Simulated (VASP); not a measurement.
# Si20H9F in VASP: single point with PBE+D3(BJ)

Aim: the single point of Si20H9F with PBE+D3(BJ).

Everything below comes from runs of VASP 6.6.1. Logs are shortened: lines on timing, memory, paths and dates and some standing lists are left out, and cuts for length are marked.

## (1) The cell of the first run

The cell holds a slab with vacuum, 30 atoms: a = 7.679 Å, b = 7.679 Å, c = 19.256 Å, α = 90.00°, β = 90.00°, γ = 90.00°.

## (2) Single point, PBE+D3(BJ)

Contents of INCAR:

```
ALGO = Normal
EDIFF = 1E-6
ENCUT = 520
GGA = PE
GGA_COMPAT = False
ISIF = 2
ISMEAR = -1
IVDW = 12
LASPH = True
LCHARG = False
LREAL = False
LWAVE = False
NBANDS = 69
NELM = 120
NELMDL = -8
PREC = Accurate
SIGMA = 0.05
```

Contents of KPOINTS:

```
k-points
0
Gamma
  1 1 1
```

Contents of POSCAR:

```
Si20H9F
1.0
    7.6791800000      0.0000000000      0.0000000000
    0.0000000000      7.6791800000      0.0000000000
    0.0000000000      0.0000000000     19.2555000000
H Si F
9 20 1
Direct
    0.4093926695      0.0000000000      0.0519332139
    0.0906086327      0.0000000000      0.0519332139
    0.9093939718      0.0000000000      0.0519332139
    0.5906099349      0.0000000000      0.0519332139
    0.4093926695      0.5000013022      0.0519332139
    0.0906086327      0.5000013022      0.0519332139
    0.9093939718      0.5000013022      0.0519332139
    0.5906099349      0.5000013022      0.0519332139
    0.6070439813      0.2857987441      0.4158604035
    0.2500006511      0.0000000000      0.0968814105
    0.7500019533      0.0000000000      0.0968814105
    0.2500006511      0.5000013022      0.0968814105
    0.7500019533      0.5000013022      0.0968814105
    0.2492062955      0.2473571397      0.1630495183
    0.7505619090      0.2479822064      0.1649918205
    0.2495188288      0.7529579981      0.1622082003
    0.7502493756      0.7522938647      0.1618550544
    0.0035550671      0.2490500288      0.2241749111
    0.4966545907      0.2481775398      0.2236296123
   -0.0003646223      0.7478663086      0.2244345771
    0.5000794356      0.7479053753      0.2242372309
   -0.0051828450     -0.0104698679      0.2886759627
    0.5053925028     -0.0111470235      0.2882241438
   -0.0011199112      0.5111222813      0.2977694685
    0.5018504580      0.5110050813      0.2972033964
    0.2501829622      0.0564122732      0.3461140973
    0.7489992421      0.0587953401      0.3529588949
    0.2508340734      0.3504801294      0.2951831944
    0.7497675533      0.3455186621      0.2920152684
    0.5915605572      0.3722923541      0.4512580821
```

Potentials or basis: VASP PAW PBE potentials, release 64 (H, Si, F).

The run is started by

```
$ cat potpaw_PBE.64/H/POTCAR potpaw_PBE.64/Si/POTCAR potpaw_PBE.64/F/POTCAR > POTCAR
$ mpirun -np 1 vasp_gam > vasp.out
```

OUTCAR:

```text
EDIFF = 1E-6
   ENCUT = 520
   GGA = PE
   ISIF = 2
   ISMEAR = -1
   IVDW = 12
   LASPH = True
   LREAL = False
   NELM = 120
   NELMDL = -8
   PREC = Accurate
 IVDW          = 12

 ion  position               nearest neighbor table
   1  0.409  0.000  0.052-  10 1.50
   2  0.091  0.000  0.052-  10 1.50
   3  0.909  0.000  0.052-  11 1.50
   4  0.591  0.000  0.052-  11 1.50
   5  0.409  0.500  0.052-  12 1.50
   6  0.091  0.500  0.052-  12 1.50
   7  0.909  0.500  0.052-  13 1.50
   8  0.591  0.500  0.052-  13 1.50
   9  0.607  0.286  0.416-  30 0.96
  10  0.250  0.000  0.097-   1 1.50   2 1.50  16 2.28  14 2.29
  11  0.750  0.000  0.097-   4 1.50   3 1.50  17 2.28  15 2.31
  12  0.250  0.500  0.097-   5 1.50   6 1.50  16 2.31  14 2.32
  13  0.750  0.500  0.097-   8 1.50   7 1.50  17 2.31  15 2.34
  14  0.249  0.247  0.163-  18 2.22  19 2.23  10 2.29  12 2.32  28 2.66
  15  0.751  0.248  0.165-  18 2.25  19 2.25  11 2.31  13 2.34  29 2.56
  16  0.250  0.753  0.162-  20 2.26  21 2.27  10 2.28  12 2.31
  17  0.750  0.752  0.162-  20 2.26  21 2.27  11 2.28  13 2.31
  18  0.004  0.249  0.224-  14 2.22  15 2.25  22 2.35  29 2.46  24 2.46  28 2.47
  19  0.497  0.248  0.224-  14 2.23  15 2.25  23 2.35  29 2.46  28 2.47  25 2.47
  20  1.000  0.748  0.224-  22 2.23  16 2.26  17 2.26  24 2.30
  21  0.500  0.748  0.224-  23 2.22  16 2.27  17 2.27  25 2.30
  22  0.995  0.990  0.289-  20 2.23  26 2.31  27 2.32  18 2.35
  23  0.505  0.989  0.288-  21 2.22  27 2.31  26 2.31  19 2.35
  24  0.999  0.511  0.298-  28 2.30  29 2.30  20 2.30  18 2.46
  25  0.502  0.511  0.297-  28 2.29  29 2.29  21 2.30  19 2.47
  26  0.250  0.056  0.346-  22 2.31  23 2.31  28 2.46
  27  0.749  0.059  0.353-  23 2.31  22 2.32  29 2.50
  28  0.251  0.350  0.295-  25 2.29  24 2.30  26 2.46  19 2.47  18 2.47  14 2.66
  29  0.750  0.346  0.292-  25 2.29  24 2.30  18 2.46  19 2.46  27 2.50  15 2.56
  30  0.592  0.372  0.451-   9 0.96

  LATTYP: Found a simple tetragonal cell.
 ALAT       =     7.6791800000
 C/A-ratio  =     2.5074942898

  Lattice vectors:

 A1 = (   7.6791800000,   0.0000000000,   0.0000000000)
 A2 = (   0.0000000000,   7.6791800000,   0.0000000000)
 A3 = (   0.0000000000,   0.0000000000,  19.2555000000)

Analysis of symmetry for initial positions (statically):
=====================================================================
 Subroutine PRICEL returns:
 Original cell was already a primitive cell.

 Routine SETGRP: Setting up the symmetry group for a
 simple tetragonal supercell.

 Subroutine GETGRP returns: Found  1 space group operations
 (whereof  1 operations were pure point group operations)
 out of a pool of 16 trial point group operations.

The static configuration has the point symmetry C_1 .

Analysis of symmetry for dynamics (positions and initial velocities):
=====================================================================
 Subroutine PRICEL returns:
 Original cell was already a primitive cell.

 Routine SETGRP: Setting up the symmetry group for a
 simple tetragonal supercell.

 Subroutine GETGRP returns: Found  1 space group operations
 (whereof  1 operations were pure point group operations)
 out of a pool of 16 trial point group operations.

The dynamic configuration has the point symmetry C_1 .

 Subroutine INISYM returns: Found  1 space group operations
 (whereof  1 operations are pure point group operations),
 and found     1 'primitive' translations

----------------------------------------------------------------------------------------

                                     Primitive cell

  volume of cell :    1135.4931

  direct lattice vectors                    reciprocal lattice vectors
     7.679180000  0.000000000  0.000000000     0.130222237  0.000000000  0.000000000
     0.000000000  7.679180000  0.000000000     0.000000000  0.130222237  0.000000000
     0.000000000  0.000000000 19.255500000     0.000000000  0.000000000  0.051933214

  length of vectors
     7.679180000  7.679180000 19.255500000     0.130222237  0.130222237  0.051933214

  position of ions in fractional coordinates (direct lattice)
     0.409392670  0.000000000  0.051933214
     0.090608633  0.000000000  0.051933214
     0.909393972  0.000000000  0.051933214
     0.590609935  0.000000000  0.051933214
     0.409392670  0.500001302  0.051933214
     0.090608633  0.500001302  0.051933214
[... 22 lines left out ...]
     0.749767553  0.345518662  0.292015268
     0.591560557  0.372292354  0.451258082

  ion indices of the primitive-cell ions
   primitive index   ion index
                 1           1
                 2           2
                 3           3
                 4           4
                 5           5
                 6           6
[... 22 lines left out ...]
                29          29
                30          30

----------------------------------------------------------------------------------------

 KPOINTS: k-points

Automatic generation of k-mesh.
 Grid dimensions read from file:
 generate k-points for:    1    1    1

 Generating k-lattice:

  Cartesian coordinates                     Fractional coordinates (reciprocal lattice)
     0.130222237  0.000000000  0.000000000     1.000000000  0.000000000  0.000000000
     0.000000000  0.130222237  0.000000000     0.000000000  1.000000000  0.000000000
     0.000000000  0.000000000  0.051933214     0.000000000  0.000000000  1.000000000

  Length of vectors
     0.130222237  0.130222237  0.051933214

  Shift w.r.t. Gamma in fractional coordinates (k-lattice)
     0.000000000  0.000000000  0.000000000

 Subroutine IBZKPT returns following result:
 ===========================================

 Found      1 irreducible k-points:

 Following reciprocal coordinates:
            Coordinates               Weight
  0.000000  0.000000  0.000000      1.000000
   k-points           NKPTS =      1   k-points in BZ     NKDIM =      1   number of bands    NBANDS=     69
   number of dos      NEDOS =    301   number of ions     NIONS =     30
   total plane-waves  NPLWV = 518400
   dimension x,y,z NGX =    60 NGY =   60 NGZ =  144
   dimension x,y,z NGXF=   120 NGYF=  120 NGZF=  288
   ions per type =               9  20   1
   NGX,Y,Z   is equivalent  to a cutoff of  12.99, 12.99, 12.43 a.u.
   NGXF,Y,Z  is equivalent  to a cutoff of  25.98, 25.98, 24.87 a.u.
 SYSTEM =  unknown system
   PREC   = accura    normal or accurate (medium, high low for compatibility)
   ISTART =      0    job   : 0-new  1-cont  2-samecut
   ICHARG =      2    charge: 1-file 2-atom 10-const
   ISPIN  =      1    spin polarized calculation?
   LNONCOLLINEAR =      F non collinear calculations
   LSORBIT =      F    spin-orbit coupling
   LASPH  =      T    aspherical Exc in radial PAW
   ENCUT  =  520.0 eV  38.22 Ry    6.18 a.u.  14.28 14.28 35.80*2*pi/ulx,y,z
   NELM   =    120;   NELMIN=  2; NELMDL= -8     # of ELM steps
   EDIFF  = 0.1E-05   stopping-criterion for ELM
   LREAL  =      F    real-space projection
   EDIFFG = 0.1E-04   stopping-criterion for IOM
   NSW    =      0    number of steps for IOM
   IBRION =     -1    ionic relax: 0-MD 1-quasi-New 2-CG
   NFREE  =      0    steps in history (QN), initial steepest desc. (CG)
   ISIF   =      2    stress and relaxation
   ISYM   =      2    0-nonsym 1-usesym 2-fastsym
   POTIM  = 0.5000    time-step for ionic-motion
   TEBEG  =    0.0;   TEEND  =   0.0 temperature during run
   PSTRESS=    0.0 pullay stress
   NELECT =      96.0000    total number of electrons
   NUPDOWN=      -1.0000    fix difference up-down
   EMIN   =  10.00;   EMAX   =-10.00  energy-range for DOS
   EFERMI =   0.00;   METHOD = LEGACY
   ISMEAR =    -1;   SIGMA  =   0.05  broadening in eV -4-tet -1-fermi 0-gaus
   EFERMI_NEDOS =   21; number of points for ismear=-14 and -15
   IALGO  =     38    algorithm
   IMIX   =      4    mixing-type and parameters
     AMIX     =   0.40;   BMIX     =  1.00
     AMIX_MAG =   1.60;   BMIX_MAG =  1.00
  volume/ion in A,a.u.               =      37.85       255.42
  Fermi-wavevector in a.u.,A,eV,Ry     =   0.718517  1.357800  7.024236  0.516267
  Thomas-Fermi vector in A             =   1.807476
   LORBIT       =      0    0 simple, 1 ext, 2 COOP (PROOUT), +10 PAW based schemes
   GGA     = PE    functional components
   LHFCALC =     F    Hartree Fock is set to
   AEXX    =    0.0000 exact exchange contribution
   IVDW    =    12    specifies the selected vdW correction
   LEPSILON=     F    determine dielectric tensor
   LRPA    =     F    only Hartree local field effects (RPA)
 non-spin polarized calculation
  energy-cutoff  :      520.00
  volume of cell :     1135.49
 maximum number of plane-waves:     15256
 NGX is ok and might be reduce to    60

 number of electron      95.9999999 magnetization

 Free energy of the ion-electron system (eV)
  ---------------------------------------------------
  ext. energy  EPLUGINS =         0.00000000
  ---------------------------------------------------
  free energy    TOTEN  =      -129.26509552 eV

  energy without entropy =     -129.26293658  energy(sigma->0) =     -129.26401605

 E-fermi :  -1.1402     XC(G=0):  -4.2399

 val. band max:       -1.4813950127   @ k =   0.0000   0.0000   0.0000
 cond. band min:      -0.8104201561   @ k =   0.0000   0.0000   0.0000
 fundamental gap:      0.6709748566
 Fermi energy:        -1.1402136107

 k-point     1 :       0.0000    0.0000    0.0000
  band No.  band energies     occupation
      1     -25.5226      2.00000
      2     -13.6735      2.00000
      3     -11.8667      2.00000
      4     -11.4945      2.00000
      5     -11.4374      2.00000
      6     -11.1926      2.00000
[... 52 lines left out ...]
     59       1.5764      0.00000
     60       1.7275      0.00000
 [bands above 60 left out]

------------------------ aborting loop because EDIFF is reached ----------------------------------------

 Edisp (eV)   -5.44669

 E8    (eV) :    -2.2743

  FORCE on cell =-STRESS in cart. coord.  units (eV):
  Direction    XX          YY          ZZ          XY          YZ          ZX
  --------------------------------------------------------------------------------------
  -------------------------------------------------------------------------------------
  Total      55.35598    12.95323     8.24727     0.16135     2.81571     0.21303
  in kB      78.10712    18.27697    11.63687     0.22766     3.97295     0.30058
  external pressure =       36.01 kB  Pullay stress =        0.00 kB

 VOLUME and BASIS-vectors are now :
 -----------------------------------------------------------------------------
  energy-cutoff  :      520.00
  volume of cell :     1135.49
      direct lattice vectors                 reciprocal lattice vectors
     7.679180000  0.000000000  0.000000000     0.130222237  0.000000000  0.000000000
     0.000000000  7.679180000  0.000000000     0.000000000  0.130222237  0.000000000
     0.000000000  0.000000000 19.255500000     0.000000000  0.000000000  0.051933214

 POSITION                                       TOTAL-FORCE (eV/Angst)
 -----------------------------------------------------------------------------------
      3.14380      0.00000      1.00000        -0.762991      0.067657      0.019703
      0.69580      0.00000      1.00000         0.749248      0.063994      0.003460
      6.98340      0.00000      1.00000        -0.744526      0.094295      0.032729
      4.53540      0.00000      1.00000         0.759404      0.096999      0.047736
      3.14380      3.83960      1.00000        -0.968894     -0.044735      0.071947
      0.69580      3.83960      1.00000         0.974850     -0.050267      0.055522
[... 22 lines left out ...]
      5.75760      2.65330      5.62290         0.038302     -0.119995      0.886870
      4.54270      2.85890      8.68920        -0.122694      0.001859      0.015624
 -----------------------------------------------------------------------------------
    total drift:                               -0.000005      0.000136     -0.000214

  FREE ENERGIE OF THE ION-ELECTRON SYSTEM (eV)
  ---------------------------------------------------
  free  energy   TOTEN  =      -134.7117832135 eV

  energy  without entropy=     -134.7096242768  energy(sigma->0) =     -134.71070375
```

Wall time 3.7 min (1 thread of Intel Xeon 8481C, shared host); peak memory 0.91 GiB.

What came out:

```
Free energy                : -134.7118 eV
Largest force              : 1.115 eV/Å
Dispersion energy per atom : -0.182 eV
```

Forces on the atoms (eV/Å):
```
H   -0.763  0.068  0.020
H    0.749  0.064  0.003
H   -0.745  0.094  0.033
H    0.759  0.097  0.048
H   -0.969 -0.045  0.072
H    0.975 -0.050  0.056
H   -0.983 -0.078  0.082
H    0.985 -0.075  0.087
H    0.166  0.014  0.217
Si  -0.017 -0.067 -0.650
Si   0.014  0.047 -0.484
Si  -0.035  0.133 -0.637
Si   0.012  0.000 -0.624
Si   0.070  0.508 -0.380
Si  -0.035  0.475 -0.416
Si   0.018 -0.450 -0.335
Si  -0.036 -0.423 -0.409
Si  -0.112 -0.277  0.152
Si   0.063 -0.304  0.129
Si   0.011 -0.589  0.474
Si  -0.036 -0.629  0.402
Si   0.135  0.797  0.719
Si  -0.208  0.759  0.679
Si   0.061 -0.757  0.193
Si  -0.070 -0.691  0.134
Si   0.041  0.798 -0.777
Si   0.031  0.741 -0.596
Si   0.001 -0.042  0.908
Si   0.038 -0.120  0.887
F   -0.123  0.002  0.016
```

Levels at points of the mesh, in eV from the Fermi level:
```csv
k point,band 44,band 45,band 46,band 47,band 48,band 49,band 50,band 51,band 52,band 53
"(0.00, 0.00, 0.00)",-1.18,-1.03,-0.47,-0.43,-0.34,0.33,0.95,1.38,1.42,1.68
```

Caveat: the k points lie up to 0.82 Å⁻¹ apart, too coarse for converged energies, forces and pressures; there is no dipole correction, which matters where the two faces differ.
